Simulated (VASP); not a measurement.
Here is a VASP 6.6.1 calculation.

File INCAR:

```
SYSTEM = Cs4Zn
PREC = Accurate ; ENCUT = 500
EDIFF = 1E-6 ; ISMEAR = 0
SIGMA = 0.1 ; LREAL = .False.
LASPH = .True. ; NELM = 120
ALGO = Normal ; ISIF = 2
LWAVE = .False. ; LCHARG = .True.
GGA = PE ; LVHAR = .True.
ISYM = 0 ; NBANDS = 32
GGA_COMPAT = .False. ; KPAR = 4
```

The input KPOINTS:

```
regular mesh
0
Gamma
  6 6 6
  0 0 0
```

POSCAR

```
Cs4Zn
1.0
    7.6212459130      0.0000000000      0.0000000000
    0.0000000000      7.6212459130      0.0000000000
    0.0000000000      0.0000000000      7.6212459130
Cs Zn
4 1
Direct
    0.5000000000      0.0000000000      0.0000000000
    0.0000000000      0.5000000000      0.0000000000
    0.0000000000      0.0000000000      0.5000000000
    0.5000000000      0.5000000000      0.5000000000
    0.0000000000      0.0000000000      0.0000000000
```

Potentials or basis: VASP PAW PBE potentials, release 64 (Cs_sv, Zn).

The run is started by

```bash
$ cat potpaw_PBE.64/Cs_sv/POTCAR potpaw_PBE.64/Zn/POTCAR > POTCAR
$ mpirun -np 4 vasp_std > vasp.out
```

**Question.** Predict the pressure.

**Answer.** 0.1 GPa.

**Question.** Estimate the band gap on the k mesh.

**Answer.** Zero (bands 24 and 25 overlap by 0.81 eV).

Caveat: spin-orbit coupling is left out, which moves the levels of the heavy elements.

Time and hardware: the PBE single point behind this (5 atoms in its input) took 3.9 min of wall time on 4 MPI ranks of Intel Xeon Platinum 8375C (Ice Lake). The host was shared with other jobs, which can slow a run.
